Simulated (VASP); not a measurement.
A run of VASP 6.6.1 is set up as follows.

INCAR

```
SYSTEM = WS2
PREC = Accurate
ENCUT = 400
EDIFF = 1E-6
ISMEAR = 0
SIGMA = 0.01
LREAL = .FALSE.
LASPH = .TRUE.
NELM = 120
ALGO = Normal
ISIF = 2
LWAVE = .FALSE.
LCHARG = .FALSE.
LDIPOL = .TRUE.
IDIPOL = 3
DIPOL = 0.5 0.5 0.292
NBANDS = 20
GGA_COMPAT = .FALSE.
NELMDL = -8
```

File KPOINTS:

```
regular mesh
0
G
  12 12 1
  0 0 0
```

File POSCAR:

```
WS2
1.0
    3.1803126901      0.0000000000      0.0000000000
   -1.5901563450      2.7542315816      0.0000000000
    0.0000000000      0.0000000000     30.8325707176
W S
1 2
Direct
    0.3333333333      0.6666666667      0.2918991116
    0.6666666667      0.3333333333      0.3424814047
    0.6666666667      0.3333333333      0.2413168185
```

Potentials or basis: VASP PAW LDA potentials, release 64 (W_sv, S).

The run is started by

```sh
$ cat potpaw_LDA.64/W_sv/POTCAR potpaw_LDA.64/S/POTCAR > POTCAR
$ mpirun -np 1 vasp_std > vasp.out
```

(1) Predict the band gap on the k mesh.

(2) Predict the largest force.

Results:

(1) 1.80 eV.

(2) 0.337 eV/Å.

Caveat: spin-orbit coupling is left out, which moves the levels of the heavy elements.

Run time: the LDA single point behind this (3 atoms in its input) took 3.1 min on one MPI rank of Intel Xeon 8259CL. The host was shared, so the time is rough.
